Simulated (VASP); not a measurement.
# InP in VASP: further runs

Runs on InP. Level: PBE. Tasks: single point.

Everything below comes from runs of VASP 6.6.1. Logs are shortened: lines on timing, memory, paths and dates and some standing lists are left out, and cuts for length are marked.

## 1. The cell of the first run

The cell holds a slab with vacuum, 2 atoms: a = 4.198 Å, b = 4.198 Å, c = 24.600 Å, α = 90.00°, β = 90.00°, γ = 120.00°.

## 2. Single point, PBE

Input file INCAR:

```
SYSTEM = InP
PREC     = Accurate       ! precision mode
ENCUT    = 400            ! plane-wave cutoff, eV
EDIFF    = 1E-6           ! SCF threshold, eV
ISMEAR   = 0              ! smearing method
SIGMA    = 0.01           ! smearing width, eV
LREAL    = .False.        ! projectors in reciprocal space
LASPH    = .True.         ! aspherical terms in the spheres
NELM     = 120            ! most SCF steps
ALGO     = Normal         ! electronic algorithm
ISIF     = 2              ! what is computed and relaxed
LWAVE    = .False.        ! write WAVECAR
LCHARG   = .True.         ! write CHGCAR
LDIPOL   = .True.       
IDIPOL   = 3            
DIPOL    = 0.5 0.5 0.333
GGA      = PE             ! functional
LELF     = .True.         ! ELF
LVHAR    = .True.       
LVACPOTAV= .True.       
NBANDS   = 16             ! bands
GGA_COMPAT= .False.      
NELMDL   = -8
```

Input file KPOINTS:

```
Automatic mesh
0
Gamma
  3 3 1
  0 0 0
```

Input file POSCAR:

```
InP
1.0
    4.1978212080      0.0000000000      0.0000000000
   -2.0989106040      3.6354198067      0.0000000000
    0.0000000000      0.0000000000     24.6000000000
In P
1 1
Direct
    0.3333333333      0.6666666667      0.3250095251
    0.6666666667      0.3333333333      0.3416571415
```

Potentials or basis: VASP PAW PBE potentials, release 64 (In_d, P).

Run with:

```
> cat potpaw_PBE.64/In_d/POTCAR potpaw_PBE.64/P/POTCAR > POTCAR
> mpirun -np 1 vasp_std > vasp.out
```

OUTCAR:

```text
SYSTEM = InP
   PREC = Accurate
   ENCUT = 400
   EDIFF = 1E-6
   ISMEAR = 0
   LREAL = .False.
   LASPH = .True.
   NELM = 120
   ISIF = 2
   GGA = PE
   NELMDL = -8

 ion  position               nearest neighbor table
   1  0.333  0.667  0.325-   2 2.46   2 2.46   2 2.46
   2  0.667  0.333  0.342-   1 2.46   1 2.46   1 2.46

  LATTYP: Found a hexagonal cell.
 ALAT       =     4.1978212080
 C/A-ratio  =     5.8601828856

  Lattice vectors:

 A1 = (   4.1978212080,   0.0000000000,   0.0000000000)
 A2 = (  -2.0989106040,   3.6354198067,   0.0000000000)
 A3 = (   0.0000000000,   0.0000000000,  24.6000000000)

Analysis of symmetry for initial positions (statically):
=====================================================================
 Subroutine PRICEL returns:
 Original cell was already a primitive cell.

 Routine SETGRP: Setting up the symmetry group for a
 hexagonal supercell.

 Subroutine GETGRP returns: Found  6 space group operations
 (whereof  6 operations were pure point group operations)
 out of a pool of 24 trial point group operations.

The static configuration has the point symmetry C_3v.

Analysis of symmetry for dynamics (positions and initial velocities):
=====================================================================
 Subroutine PRICEL returns:
 Original cell was already a primitive cell.

 Routine SETGRP: Setting up the symmetry group for a
 hexagonal supercell.

 Subroutine GETGRP returns: Found  6 space group operations
 (whereof  6 operations were pure point group operations)
 out of a pool of 24 trial point group operations.

The dynamic configuration has the point symmetry C_3v.

 Subroutine INISYM returns: Found  6 space group operations
 (whereof  6 operations are pure point group operations),
 and found     1 'primitive' translations

----------------------------------------------------------------------------------------

                                     Primitive cell

  volume of cell :     375.4167

  direct lattice vectors                    reciprocal lattice vectors
     4.197821208  0.000000000  0.000000000     0.238218816  0.137535698  0.000000000
    -2.098910604  3.635419807  0.000000000     0.000000000  0.275071396  0.000000000
     0.000000000  0.000000000 24.600000000     0.000000000  0.000000000  0.040650407

  length of vectors
     4.197821208  4.197821208 24.600000000     0.275071396  0.275071396  0.040650407

  position of ions in fractional coordinates (direct lattice)
     0.333333333  0.666666667  0.325009525
     0.666666667  0.333333333  0.341657142

  ion indices of the primitive-cell ions
   primitive index   ion index
                 1           1
                 2           2

----------------------------------------------------------------------------------------

 KPOINTS: Automatic mesh

Automatic generation of k-mesh.
 Grid dimensions read from file:
 generate k-points for:    3    3    1

 Generating k-lattice:

  Cartesian coordinates                     Fractional coordinates (reciprocal lattice)
     0.079406272  0.045845233  0.000000000     0.333333333  0.000000000  0.000000000
     0.000000000  0.091690465  0.000000000     0.000000000  0.333333333  0.000000000
     0.000000000  0.000000000  0.040650407     0.000000000  0.000000000  1.000000000

  Length of vectors
     0.091690465  0.091690465  0.040650407

  Shift w.r.t. Gamma in fractional coordinates (k-lattice)
     0.000000000  0.000000000  0.000000000

 Subroutine IBZKPT returns following result:
 ===========================================

 Found      3 irreducible k-points:

 Following reciprocal coordinates:
            Coordinates               Weight
  0.000000  0.000000  0.000000      1.000000
  0.333333  0.000000  0.000000      6.000000
  0.333333  0.333333  0.000000      2.000000
   k-points           NKPTS =      3   k-points in BZ     NKDIM =      3   number of bands    NBANDS=     16
   number of dos      NEDOS =    301   number of ions     NIONS =      2
   total plane-waves  NPLWV = 125440
   dimension x,y,z NGX =    28 NGY =   28 NGZ =  160
   dimension x,y,z NGXF=    56 NGYF=   56 NGZF=  320
   ions per type =               1   1
   NGX,Y,Z   is equivalent  to a cutoff of  11.09, 11.09, 10.81 a.u.
   NGXF,Y,Z  is equivalent  to a cutoff of  22.18, 22.18, 21.63 a.u.
 SYSTEM =  InP
   PREC   = accura    normal or accurate (medium, high low for compatibility)
   ISTART =      0    job   : 0-new  1-cont  2-samecut
   ICHARG =      2    charge: 1-file 2-atom 10-const
   ISPIN  =      1    spin polarized calculation?
   LNONCOLLINEAR =      F non collinear calculations
   LSORBIT =      F    spin-orbit coupling
   LASPH  =      T    aspherical Exc in radial PAW
   ENCUT  =  400.0 eV  29.40 Ry    5.42 a.u.   6.85  6.85 40.12*2*pi/ulx,y,z
   NELM   =    120;   NELMIN=  2; NELMDL= -8     # of ELM steps
   EDIFF  = 0.1E-05   stopping-criterion for ELM
   LREAL  =      F    real-space projection
   EDIFFG = 0.1E-04   stopping-criterion for IOM
   NSW    =      0    number of steps for IOM
   IBRION =     -1    ionic relax: 0-MD 1-quasi-New 2-CG
   NFREE  =      0    steps in history (QN), initial steepest desc. (CG)
   ISIF   =      2    stress and relaxation
   ISYM   =      2    0-nonsym 1-usesym 2-fastsym
   POTIM  = 0.5000    time-step for ionic-motion
   TEBEG  =    0.0;   TEEND  =   0.0 temperature during run
   PSTRESS=    0.0 pullay stress
   NELECT =      18.0000    total number of electrons
   NUPDOWN=      -1.0000    fix difference up-down
   EMIN   =  10.00;   EMAX   =-10.00  energy-range for DOS
   EFERMI =   0.00;   METHOD = LEGACY
   ISMEAR =     0;   SIGMA  =   0.01  broadening in eV -4-tet -1-fermi 0-gaus
   EFERMI_NEDOS =   21; number of points for ismear=-14 and -15
   IALGO  =     38    algorithm
   IMIX   =      4    mixing-type and parameters
     AMIX     =   0.40;   BMIX     =  1.00
     AMIX_MAG =   1.60;   BMIX_MAG =  1.00
  volume/ion in A,a.u.               =     187.71      1266.72
  Fermi-wavevector in a.u.,A,eV,Ry     =   0.594741  1.123897  4.812608  0.353717
  Thomas-Fermi vector in A             =   1.644439
   LORBIT       =      0    0 simple, 1 ext, 2 COOP (PROOUT), +10 PAW based schemes
   GGA     = PE    functional components
   LHFCALC =     F    Hartree Fock is set to
   AEXX    =    0.0000 exact exchange contribution
   IVDW    =     0    specifies the selected vdW correction
   LEPSILON=     F    determine dielectric tensor
   LRPA    =     F    only Hartree local field effects (RPA)
 non-spin polarized calculation
 Gauss-broadening in eV      SIGMA  =   0.01
  energy-cutoff  :      400.00
  volume of cell :      375.42
 maximum number of plane-waves:      6861
 NGX is ok and might be reduce to    28
   NGX = 13   NGY = 13   NGZ = 81

 dipolmoment           0.000000      0.000000     -0.000004 electrons x Angstroem

 number of electron      18.0000007 magnetization

 dipolmoment           0.000000      0.000000      0.066921 electrons x Angstroem

 Free energy of the ion-electron system (eV)
  ---------------------------------------------------
  ext. energy  EPLUGINS =         0.00000000
  ---------------------------------------------------
  free energy    TOTEN  =        -7.29371540 eV

  energy without entropy =       -7.29371540  energy(sigma->0) =       -7.29371540

 E-fermi :  -3.6767     XC(G=0):  -1.7617

 val. band max:       -3.7421310354   @ k =   0.3333   0.3333   0.0000
 cond. band min:      -2.7480767979   @ k =   0.0000   0.0000   0.0000
 fundamental gap:      0.9940542375
 Fermi energy:        -3.6766633097

 k-point     1 :       0.0000    0.0000    0.0000
  band No.  band energies     occupation
      1     -18.0039      2.00000
      2     -17.8405      2.00000
      3     -17.8405      2.00000
      4     -17.7460      2.00000
      5     -17.7460      2.00000
      6     -13.9203      2.00000
[... 8 lines left out ...]
     15       1.3025      0.00000
     16       1.7886      0.00000

 k-point     2 :       0.3333    0.0000    0.0000
  band No.  band energies     occupation
      1     -17.9801      2.00000
      2     -17.8519      2.00000
      3     -17.8039      2.00000
      4     -17.7630      2.00000
      5     -17.7232      2.00000
      6     -13.0662      2.00000
[... 8 lines left out ...]
     15       3.1326      0.00000
     16       3.3673      0.00000

 k-point     3 :       0.3333    0.3333    0.0000
  band No.  band energies     occupation
      1     -17.9442      2.00000
      2     -17.8653      2.00000
      3     -17.8046      2.00000
      4     -17.7613      2.00000
      5     -17.7238      2.00000
      6     -12.3467      2.00000
[... 8 lines left out ...]
     15       4.0907      0.00000
     16       4.1202      0.00000

------------------------ aborting loop because EDIFF is reached ----------------------------------------

  FORCE on cell =-STRESS in cart. coord.  units (eV):
  Direction    XX          YY          ZZ          XY          YZ          ZX
  --------------------------------------------------------------------------------------
  -------------------------------------------------------------------------------------
  Total        0.7328725      0.7328725      0.0634843     -0.0000000     -0.0000000      0.0000000
  in kB        3.1277022      3.1277022      0.2709340     -0.0000000     -0.0000000      0.0000000
  external PRESSURE =       2.1754461 kB  Pullay stress =       0.0000000 kB

 VOLUME and BASIS-vectors are now :
 -----------------------------------------------------------------------------
  energy-cutoff  :      400.00
  volume of cell :      375.42
      direct lattice vectors                 reciprocal lattice vectors
     4.197821208  0.000000000  0.000000000     0.238218816  0.137535698  0.000000000
    -2.098910604  3.635419807  0.000000000     0.000000000  0.275071396  0.000000000
     0.000000000  0.000000000 24.600000000     0.000000000  0.000000000  0.040650407

 POSITION                                       TOTAL-FORCE (eV/Angst)
 -----------------------------------------------------------------------------------
     -0.00000      2.42361      7.99523        -0.000000      0.000000     -0.201603
      2.09891      1.21181      8.40477         0.000000     -0.000000      0.201603
 -----------------------------------------------------------------------------------
    total drift:                                0.000001     -0.000001     -0.000064

  FREE ENERGIE OF THE ION-ELECTRON SYSTEM (eV)
  ---------------------------------------------------
  free  energy   TOTEN  =        -7.2937154028 eV

  energy  without entropy=       -7.2937154028  energy(sigma->0) =       -7.29371540

 vacuum level on the upper side and lower side of the slab         1.738         0.944
```

Run time: 73 s. Hardware: 1 thread of Intel Xeon (Emerald Rapids), shared host; peak memory 0.33 GiB.

Results:

```yaml
Free_energy: -7.2937 eV
Largest_force: 0.202 eV/Å
Band_gap_on_the_k_mesh: 0.99 eV (least direct gap 1.26 eV)
```

Forces on the atoms (eV/Å):
```
In   0.000  0.000 -0.202
P    0.000  0.000  0.202
```

Caveat: the k points lie up to 0.58 Å⁻¹ apart; spin-orbit coupling is left out, which moves the levels of the heavy elements.

[end of part 1 of 2]
